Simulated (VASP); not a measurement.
# ZnS (P3m1) in VASP: notebook

ZnS is run at these levels: PBE; tasks: relaxation of shape and atoms at fixed volume, single point.

All numbers are computed with VASP 6.6.1; they aren't measurements. Logs are shortened: lines on timing, memory, paths and dates and some standing lists are left out, and cuts for length are marked.

### Step 1. The cell of the first run

The structure is trigonal, space group P3m1 (No. 156). Conventional cell: a = 3.973 Å, b = 3.973 Å, c = 32.464 Å, α = 90.00°, β = 90.00°, γ = 120.00°. Zn (site symmetry 3m) has 4 S at 2.43 Å within 3.2 Å. Zn (site symmetry 3m) has 4 S at 2.43 Å within 3.2 Å. Within 3.2 Å of Zn (site symmetry 3m) lie 4 S at 2.43 to 2.44 Å. Zn (site symmetry 3m) has 4 S at 2.43 Å within 3.2 Å. Within 3.2 Å of Zn (site symmetry 3m) lie 4 S at 2.43 Å. Zn (site symmetry 3m) has 4 S at 2.43 to 2.44 Å within 3.2 Å. Zn (site symmetry 3m) has 4 S at 2.43 Å within 3.2 Å. Zn (site symmetry 3m) has 4 S at 2.43 Å within 3.2 Å.

### Step 2. Relaxation of shape and atoms at fixed volume, PBE (22.18 Å³/atom)

INCAR reads:

```
SYSTEM = ZnS
  PREC = Accurate
  ENCUT = 600
  EDIFF = 1E-6
  ISMEAR = 0
  SIGMA = 0.02
  LREAL = Auto
  LASPH = .True.
  NELM = 80
  ALGO = Normal
  ISIF = 4
  LWAVE = .False.
  LCHARG = .False.
  GGA = PE
  IBRION = 2
  NSW = 50
  EDIFFG = -0.01
  LUSENCCL = .False.
```

KPOINTS reads:

```
Automatic mesh
0
Gamma
  12 12 1
  0 0 0
```

POSCAR reads:

```
ZnS
1.0
    3.9725083760      0.0000000000      0.0000000000
   -1.9862541880      3.4402931703      0.0000000000
    0.0000000000      0.0000000000     32.4642041164
Zn S
10 10
Direct
    0.0000000000      0.0000000000      0.5999058425
    0.6666666667      0.3333333333      0.2001072080
    0.6666666667      0.3333333333      0.7999338790
    0.3333333333      0.6666666667      0.6998481914
    0.0000000000      0.0000000000      0.3000572848
    0.0000000000      0.0000000000      0.0000852886
    0.3333333333      0.6666666667      0.9000222922
    0.6666666667      0.3333333333      0.4999563038
    0.3333333333      0.6666666667      0.1001806748
    0.3333333333      0.6666666667      0.4000067563
    0.0000000000      0.0000000000      0.0751691226
    0.0000000000      0.0000000000      0.6748624281
    0.3333333333      0.6666666667      0.9749607642
    0.3333333333      0.6666666667      0.4749645709
    0.6666666667      0.3333333333      0.5749143706
    0.3333333333      0.6666666667      0.7748056180
    0.6666666667      0.3333333333      0.2750663361
    0.3333333333      0.6666666667      0.1751194241
    0.0000000000      0.0000000000      0.3750148818
    0.6666666667      0.3333333333      0.8750177322
```

Potentials or basis: VASP PAW PBE potentials, release 64 (Zn, S).

Started as:

```sh
> cat potpaw_PBE.64/Zn/POTCAR potpaw_PBE.64/S/POTCAR > POTCAR
> mpirun -np 1 vasp_std > vasp.out
```

OUTCAR:

```text
SYSTEM = ZnS
   PREC = Accurate
   ENCUT = 600
   EDIFF = 1E-6
   ISMEAR = 0
   LREAL = Auto
   LASPH = .True.
   NELM = 80
   ISIF = 4
   GGA = PE
   IBRION = 2
   NSW = 50
   EDIFFG = -0.01

 ion  position               nearest neighbor table
   1  0.000  0.000  0.600-  15 2.43  15 2.43  15 2.43  12 2.43
   2  0.667  0.333  0.200-  18 2.43  18 2.43  18 2.43  17 2.43
   3  0.667  0.333  0.800-  16 2.43  16 2.43  16 2.43  20 2.44
   4  0.333  0.667  0.700-  12 2.43  12 2.43  12 2.43  16 2.43
   5  0.000  0.000  0.300-  17 2.43  17 2.43  17 2.43  19 2.43
   6  0.000  0.000  0.000-  13 2.43  13 2.43  13 2.43  11 2.44
[... 12 lines left out ...]
  19  0.000  0.000  0.375-  10 2.43  10 2.43  10 2.43   5 2.43
  20  0.667  0.333  0.875-   7 2.43   7 2.43   7 2.43   3 2.44

  LATTYP: Found a hexagonal cell.
 ALAT       =     3.9725083760
 C/A-ratio  =     8.1722179146

  Lattice vectors:

 A1 = (   3.9725083760,   0.0000000000,   0.0000000000)
 A2 = (  -1.9862541880,   3.4402931703,   0.0000000000)
 A3 = (   0.0000000000,   0.0000000000,  32.4642041164)

Analysis of symmetry for initial positions (statically):
=====================================================================
 Subroutine PRICEL returns:
 Original cell was already a primitive cell.

 Routine SETGRP: Setting up the symmetry group for a
 hexagonal supercell.

 Subroutine GETGRP returns: Found  6 space group operations
 (whereof  6 operations were pure point group operations)
 out of a pool of 24 trial point group operations.

The static configuration has the point symmetry C_3v.

Analysis of symmetry for dynamics (positions and initial velocities):
=====================================================================
 Subroutine PRICEL returns:
 Original cell was already a primitive cell.

 Routine SETGRP: Setting up the symmetry group for a
 hexagonal supercell.

 Subroutine GETGRP returns: Found  6 space group operations
 (whereof  6 operations were pure point group operations)
 out of a pool of 24 trial point group operations.

The dynamic configuration has the point symmetry C_3v.

 Subroutine INISYM returns: Found  6 space group operations
 (whereof  6 operations are pure point group operations),
 and found     1 'primitive' translations

----------------------------------------------------------------------------------------

                                     Primitive cell

  volume of cell :     443.6751

  direct lattice vectors                    reciprocal lattice vectors
     3.972508376  0.000000000  0.000000000     0.251730117  0.145336451 -0.000000000
    -1.986254188  3.440293170  0.000000000     0.000000000  0.290672902  0.000000000
     0.000000000  0.000000000 32.464204116     0.000000000 -0.000000000  0.030803158

  length of vectors
     3.972508376  3.972508376 32.464204116     0.290672902  0.290672902  0.030803158

  position of ions in fractional coordinates (direct lattice)
     0.000000000  0.000000000  0.599905843
     0.666666667  0.333333333  0.200107208
     0.666666667  0.333333333  0.799933879
     0.333333333  0.666666667  0.699848191
     0.000000000  0.000000000  0.300057285
     0.000000000  0.000000000  0.000085289
[... 12 lines left out ...]
     0.000000000  0.000000000  0.375014882
     0.666666667  0.333333333  0.875017732

  ion indices of the primitive-cell ions
   primitive index   ion index
                 1           1
                 2           2
                 3           3
                 4           4
                 5           5
                 6           6
[... 12 lines left out ...]
                19          19
                20          20

----------------------------------------------------------------------------------------

 KPOINTS: Automatic mesh

Automatic generation of k-mesh.
 Grid dimensions read from file:
 generate k-points for:   12   12    1

 Generating k-lattice:

  Cartesian coordinates                     Fractional coordinates (reciprocal lattice)
     0.020977510  0.012111371 -0.000000000     0.083333333  0.000000000  0.000000000
     0.000000000  0.024222742  0.000000000     0.000000000  0.083333333  0.000000000
     0.000000000 -0.000000000  0.030803158     0.000000000  0.000000000  1.000000000

  Length of vectors
     0.024222742  0.024222742  0.030803158

  Shift w.r.t. Gamma in fractional coordinates (k-lattice)
     0.000000000  0.000000000  0.000000000

 Subroutine IBZKPT returns following result:
 ===========================================

 Found     19 irreducible k-points:

 Following reciprocal coordinates:
            Coordinates               Weight
  0.000000  0.000000  0.000000      1.000000
  0.083333  0.000000  0.000000      6.000000
  0.166667  0.000000  0.000000      6.000000
  0.250000  0.000000  0.000000      6.000000
  0.333333  0.000000  0.000000      6.000000
  0.416667  0.000000  0.000000      6.000000
[... 11 lines left out ...]
  0.333333  0.250000  0.000000     12.000000
  0.333333  0.333333  0.000000      2.000000
   k-points           NKPTS =     19   k-points in BZ     NKDIM =     19   number of bands    NBANDS=    108
   number of dos      NEDOS =    301   number of ions     NIONS =     20
   total plane-waves  NPLWV = 276480
   dimension x,y,z NGX =    32 NGY =   32 NGZ =  270
   dimension x,y,z NGXF=    64 NGYF=   64 NGZF=  540
   ions per type =              10  10
   NGX,Y,Z   is equivalent  to a cutoff of  13.39, 13.39, 13.83 a.u.
   NGXF,Y,Z  is equivalent  to a cutoff of  26.78, 26.78, 27.65 a.u.
 SYSTEM =  ZnS
   PREC   = accura    normal or accurate (medium, high low for compatibility)
   ISTART =      0    job   : 0-new  1-cont  2-samecut
   ICHARG =      2    charge: 1-file 2-atom 10-const
   ISPIN  =      1    spin polarized calculation?
   LNONCOLLINEAR =      F non collinear calculations
   LSORBIT =      F    spin-orbit coupling
   LASPH  =      T    aspherical Exc in radial PAW
   ENCUT  =  600.0 eV  44.10 Ry    6.64 a.u.   7.93  7.93 64.84*2*pi/ulx,y,z
   NELM   =     80;   NELMIN=  2; NELMDL= -5     # of ELM steps
   EDIFF  = 0.1E-05   stopping-criterion for ELM
   LREAL  =      T    real-space projection
   EDIFFG = -.1E-01   stopping-criterion for IOM
   NSW    =     50    number of steps for IOM
   IBRION =      2    ionic relax: 0-MD 1-quasi-New 2-CG
   NFREE  =      1    steps in history (QN), initial steepest desc. (CG)
   ISIF   =      4    stress and relaxation
   ISYM   =      2    0-nonsym 1-usesym 2-fastsym
   POTIM  = 0.5000    time-step for ionic-motion
   TEBEG  =    0.0;   TEEND  =   0.0 temperature during run
   PSTRESS=    0.0 pullay stress
   NELECT =     180.0000    total number of electrons
   NUPDOWN=      -1.0000    fix difference up-down
   EMIN   =  10.00;   EMAX   =-10.00  energy-range for DOS
   EFERMI =   0.00;   METHOD = LEGACY
   ISMEAR =     0;   SIGMA  =   0.02  broadening in eV -4-tet -1-fermi 0-gaus
   EFERMI_NEDOS =   21; number of points for ismear=-14 and -15
   IALGO  =     38    algorithm
   IMIX   =      4    mixing-type and parameters
     AMIX     =   0.40;   BMIX     =  1.00
     AMIX_MAG =   1.60;   BMIX_MAG =  1.00
  volume/ion in A,a.u.               =      22.18       149.70
  Fermi-wavevector in a.u.,A,eV,Ry     =   1.211929  2.290214 19.983868  1.468773
  Thomas-Fermi vector in A             =   2.347429
   LORBIT       =      0    0 simple, 1 ext, 2 COOP (PROOUT), +10 PAW based schemes
   GGA     = PE    functional components
   LHFCALC =     F    Hartree Fock is set to
   AEXX    =    0.0000 exact exchange contribution
   IVDW    =     0    specifies the selected vdW correction
   LEPSILON=     F    determine dielectric tensor
   LRPA    =     F    only Hartree local field effects (RPA)
 conjugate gradient relaxation of ions
 non-spin polarized calculation
 Gauss-broadening in eV      SIGMA  =   0.02
  energy-cutoff  :      600.00
  volume of cell :      443.68
 maximum number of plane-waves:     14904
 NGX is ok and might be reduce to    32

 number of electron     179.9999956 magnetization

 Free energy of the ion-electron system (eV)
  ---------------------------------------------------
  ext. energy  EPLUGINS =         0.00000000
  ---------------------------------------------------
  free energy    TOTEN  =       -67.82224450 eV

  energy without entropy =      -67.82224450  energy(sigma->0) =      -67.82224450

 E-fermi :   1.1834     XC(G=0):  -9.0878

 val. band max:        1.0916242051   @ k =   0.0000   0.0000   0.0000
 cond. band min:       2.7174188898   @ k =   0.0000   0.0000   0.0000
 fundamental gap:      1.6257946847
 Fermi energy:         1.1833611552

 k-point     1 :       0.0000    0.0000    0.0000
  band No.  band energies     occupation
      1     -11.3080      2.00000
      2     -11.2471      2.00000
      3     -11.2446      2.00000
      4     -11.0807      2.00000
      5     -11.0774      2.00000
      6     -10.8579      2.00000
[... 94 lines left out ...]
    101       7.4001      0.00000
    102       7.4068      0.00000

 k-point     2 :       0.0833    0.0000    0.0000
  band No.  band energies     occupation
      1     -11.2700      2.00000
      2     -11.2103      2.00000
      3     -11.2078      2.00000
      4     -11.0474      2.00000
      5     -11.0441      2.00000
      6     -10.8298      2.00000
[... 1774 lines left out ...]
    101       6.6675      0.00000
    102       6.7342      0.00000

 k-point    19 :       0.3333    0.3333    0.0000
  band No.  band energies     occupation
      1     -10.4087      2.00000
      2     -10.4071      2.00000
      3     -10.4049      2.00000
      4     -10.4012      2.00000
      5     -10.3975      2.00000
      6     -10.3967      2.00000
[... 94 lines left out ...]
    101       6.6434      0.00000
    102       6.6496      0.00000
 [bands above 102 left out]

------------------------ aborting loop because EDIFF is reached ----------------------------------------

  FORCE on cell =-STRESS in cart. coord.  units (eV):
  Direction    XX          YY          ZZ          XY          YZ          ZX
  --------------------------------------------------------------------------------------
  -------------------------------------------------------------------------------------
  Total      -14.5556178    -14.5556178    -14.6313179     -0.0000000      0.0000000      0.0000000
  in kB      -52.5625213    -52.5625213    -52.8358859     -0.0000000      0.0000000      0.0000000
  external PRESSURE =     -52.6536429 kB  Pullay stress =       0.0000000 kB

 VOLUME and BASIS-vectors are now :
 -----------------------------------------------------------------------------
  energy-cutoff  :      600.00
  volume of cell :      443.68
      direct lattice vectors                 reciprocal lattice vectors
     3.972508376  0.000000000  0.000000000     0.251730117  0.145336451 -0.000000000
    -1.986254188  3.440293170  0.000000000     0.000000000  0.290672902  0.000000000
     0.000000000  0.000000000 32.464204116     0.000000000 -0.000000000  0.030803158

 POSITION                                       TOTAL-FORCE (eV/Angst)
 -----------------------------------------------------------------------------------
      0.00000      0.00000     19.47547        -0.000000      0.000000     -0.000476
      1.98625      1.14676      6.49632        -0.000000      0.000000     -0.000786
      1.98625      1.14676     25.96922        -0.000000      0.000000     -0.001664
     -0.00000      2.29353     22.72001         0.000000     -0.000000     -0.000855
      0.00000      0.00000      9.74112        -0.000000      0.000000     -0.001746
      0.00000      0.00000      0.00277         0.000000     -0.000000     -0.003591
[... 12 lines left out ...]
      0.00000      0.00000     12.17456        -0.000000      0.000000     -0.000743
      1.98625      1.14676     28.40675        -0.000000      0.000000      0.005588
 -----------------------------------------------------------------------------------
    total drift:                               -0.000001     -0.000002     -0.007954

  FREE ENERGIE OF THE ION-ELECTRON SYSTEM (eV)
  ---------------------------------------------------
  free  energy   TOTEN  =       -67.8222445002 eV

  energy  without entropy=      -67.8222445002  energy(sigma->0) =      -67.82224450

 reached required accuracy - stopping structural energy minimisation
```

It took 6.8 min on 1 × NVIDIA H100 80GB with 1 thread of AMD EPYC 7R13 (Zen 3), shared host; peak memory 1.9 GiB.

What came out:

```yaml
Free_energy: -67.8222 eV
Pressure_after_relaxing: -5.3 GPa
Largest_force_after_relaxing: 0.007 eV/Å
Band_gap_on_the_k_mesh: 1.63 eV
```

Forces in eV/Å, atoms in the order of the input:
```
Zn   0.000  0.000  0.000
Zn   0.000  0.000 -0.001
Zn   0.000  0.000 -0.002
Zn   0.000  0.000 -0.001
Zn   0.000  0.000 -0.002
Zn   0.000  0.000 -0.004
Zn   0.000  0.000 -0.007
Zn   0.000  0.000 -0.001
Zn   0.000  0.000 -0.007
Zn   0.000  0.000 -0.002
S    0.000  0.000  0.002
S    0.000  0.000  0.001
S    0.000  0.000  0.006
S    0.000  0.000  0.003
S    0.000  0.000  0.003
S    0.000  0.000  0.004
S    0.000  0.000  0.001
S    0.000  0.000  0.003
S    0.000  0.000 -0.001
S    0.000  0.000  0.006
```

Final structure:
```cif
data_structure
_symmetry_space_group_name_H-M 'P 1'
_symmetry_Int_Tables_number 1
_cell_length_a 3.9725
_cell_length_b 3.9725
_cell_length_c 32.4642
_cell_angle_alpha 90.000
_cell_angle_beta 90.000
_cell_angle_gamma 120.000
_cell_volume 443.68
loop_
_atom_site_label
_atom_site_type_symbol
_atom_site_fract_x
_atom_site_fract_y
_atom_site_fract_z
_atom_site_occupancy
Zn1 Zn 0.00000 0.00000 0.59991 1
Zn2 Zn 0.66667 0.33333 0.20011 1
Zn3 Zn 0.66667 0.33333 0.79993 1
Zn4 Zn 0.33333 0.66667 0.69985 1
Zn5 Zn 0.00000 0.00000 0.30006 1
Zn6 Zn 0.00000 0.00000 0.00009 1
Zn7 Zn 0.33333 0.66667 0.90002 1
Zn8 Zn 0.66667 0.33333 0.49996 1
Zn9 Zn 0.33333 0.66667 0.10018 1
Zn10 Zn 0.33333 0.66667 0.40001 1
S1 S 0.00000 0.00000 0.07517 1
S2 S 0.00000 0.00000 0.67486 1
S3 S 0.33333 0.66667 0.97496 1
S4 S 0.33333 0.66667 0.47496 1
S5 S 0.66667 0.33333 0.57491 1
S6 S 0.33333 0.66667 0.77481 1
S7 S 0.66667 0.33333 0.27507 1
S8 S 0.33333 0.66667 0.17512 1
S9 S 0.00000 0.00000 0.37501 1
S10 S 0.66667 0.33333 0.87502 1
```

Levels at points of the mesh, in eV from the valence-band top:
| k point | band 87 | band 88 | band 89 | band 90 | band 91 | band 92 | band 93 | band 94 |
| --- | --- | --- | --- | --- | --- | --- | --- | --- |
| (0.00, 0.00, 0.00) | -0.08 | -0.01 | 0.00 | 0.00 | 1.63 | 2.25 | 2.27 | 2.94 |
| (0.50, 0.00, 0.00) | -0.84 | -0.84 | -0.78 | -0.71 | 3.11 | 3.40 | 3.47 | 3.66 |

Caveat: the relaxation stopped at its first step, so nothing moved.

### Step 3. Single point, PBE (20.77 Å³/atom)

This run uses another cell than the first one, of 20.77 Å³/atom.

INCAR reads:

```
SYSTEM = ZnS
ALGO     = Normal         ! electronic algorithm
EDIFF    = 1E-7           ! SCF threshold, eV
ENCUT    = 520            ! plane-wave cutoff, eV
GGA      = PE             ! functional
ISIF     = 2              ! what is computed and relaxed
ISMEAR   = 0              ! smearing method
LASPH    = .True.         ! aspherical terms in the spheres
LCHARG   = .False.        ! write CHGCAR
LREAL    = Auto         
LWAVE    = .False.        ! write WAVECAR
NBANDS   = 106            ! bands
NELM     = 60             ! most SCF steps
PREC     = Accurate       ! precision mode
SIGMA    = 0.02           ! smearing width, eV
```

KPOINTS reads:

```
k-points
0
Gamma
  12 12 1
  0 0 0
```

Changes to POSCAR since step 2:

```diff
@@ -2,5 +2,5 @@
 1.0
-    3.9725083760      0.0000000000      0.0000000000
-   -1.9862541880      3.4402931703      0.0000000000
-    0.0000000000      0.0000000000     32.4642041164
+    3.8863895953      0.0000000000      0.0000000000
+   -1.9431947977      3.3657121185      0.0000000000
+    0.0000000000      0.0000000000     31.7604226743
 Zn S
```

Potentials or basis: VASP PAW PBE potentials, release 64 (Zn, S).

Started as:

```sh
> cat potpaw_PBE.64/Zn/POTCAR potpaw_PBE.64/S/POTCAR > POTCAR
> mpirun -np 1 vasp_std > vasp.out
```

Run time: 33 min. Hardware: 1 thread of Oxide Virtual Turin-like, shared host; peak memory 0.76 GiB.

The run converged. Its results:

- Free energy: -68.4610 eV
- Pressure: -1.7 GPa
- Largest force: 0.005 eV/Å
- Band gap on the k mesh: 1.90 eV

Forces in eV/Å, atoms in the order of the input:
```
Zn   0.000  0.000 -0.001
Zn   0.000  0.000 -0.002
Zn   0.000  0.000 -0.001
Zn   0.000  0.000  0.001
Zn   0.000  0.000 -0.001
Zn   0.000  0.000 -0.001
Zn   0.000  0.000 -0.002
Zn   0.000  0.000 -0.001
Zn   0.000  0.000 -0.003
Zn   0.000  0.000 -0.001
S    0.000  0.000  0.005
S    0.000  0.000  0.000
S    0.000  0.000 -0.001
S    0.000  0.000  0.000
S    0.000  0.000 -0.002
S    0.000  0.000  0.000
S    0.000  0.000  0.004
S    0.000  0.000  0.003
S    0.000  0.000  0.001
S    0.000  0.000  0.003
```

Levels at points of the mesh, in eV from the valence-band top:
```csv
k point,band 87,band 88,band 89,band 90,band 91,band 92,band 93,band 94
"(0.00, 0.00, 0.00)",-0.09,-0.01,0.00,0.00,1.90,2.52,2.54,3.13
"(0.50, 0.00, 0.00)",-0.94,-0.93,-0.87,-0.80,3.23,3.42,3.61,3.70
```

A k mesh can miss the band edges.
